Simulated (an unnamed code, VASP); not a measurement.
**Two plane-wave programs on Cu**

The input INCAR:

```
PREC = Accurate
ENCUT = 520
EDIFF = 1E-7
ISMEAR = -1
SIGMA = 0.1
LREAL = False
LASPH = True
NELM = 60
ALGO = Normal
ISIF = 2
LWAVE = False
LCHARG = True
GGA = CA
LELF = True
LVHAR = True
NBANDS = 12
```

File KPOINTS:

```
regular mesh
0
Gamma
  16 16 16
```

The input POSCAR:

```
Cu
1.0
    0.0000000000      1.7588202533      1.7588202533
    1.7588202533      0.0000000000      1.7588202533
    1.7588202533      1.7588202533      0.0000000000
Cu
1
Direct
    0.0000000000      0.0000000000      0.0000000000
```

Input for the unnamed code:

```yaml
crystal:
  lattice:
    - [0.0, 1.7588202533, 1.7588202533]
    - [1.7588202533, 0.0, 1.7588202533]
    - [1.7588202533, 1.7588202533, 0.0]
  atoms:
    - { symbol: Cu, position: [0.0, 0.0, 0.0] }
hamiltonian:
  xc: lda
  pseudopotentials:
    kind: paw
    paw:
      Cu: "pseudopotentials/Cu.paw"
basis:
  ecutwfc: 420
  fft_grid_basis: typed
kpoints:
  mp_grid: { grid: [16, 16, 16], shift: [0, 0, 0] }
magnetization:
  spin_polarized: false
scf:
  occupations: { method: fermi_dirac, width: 0.1 }
  lower_state_search: "off"
output:
  stress: true
  write_density: true
  write_potential: true
  elf: true
  volumetric_format: npy
```

Alike in both runs: task single point; functional LDA; k mesh 16 × 16 × 16; occupations fermi-dirac, width 0.1 eV; no spin polarisation.

|  | VASP | unnamed code |
| --- | --- | --- |
| version | VASP 6.6.1 | unnamed code |
| potentials or method | VASP PAW LDA potentials, release 64 (Cu), cutoff 520 eV | plane waves (420 eV) with PAW, scalar-relativistic |
| valence electrons in the cell | 11 | 19 |

|  | VASP | unnamed code | unnamed code less VASP |
| --- | --- | --- | --- |
| pressure (GPa) | 1.1 | 0.2 | -0.84 |

LDA's correlation is that of Perdew and Zunger in VASP and of Perdew and Wang (1992) in the unnamed code. VASP's potentials hold 11 valence electrons a cell and the unnamed code's 19, so a difference there can come from the potentials and not from the codes.

Run times:

|  | unnamed code | VASP |
| --- | --- | --- |
| wall time | 1.8 s | not given |
| run on | 2 threads | 1 core |
| processor | Arm Neoverse N1 | Intel Xeon 6975P-C |
| launch command | `dft run input.yaml --threads 2 --pin off --max-ram 5120MiB --backend cpu --events-out ev --progress --plain --runs-dir out` | `mpirun -np 1 vasp_std > vasp.out` |

Each run was timed once on a shared host, so it is rough. A time includes anything else that the run computed. The unnamed code was a development build.
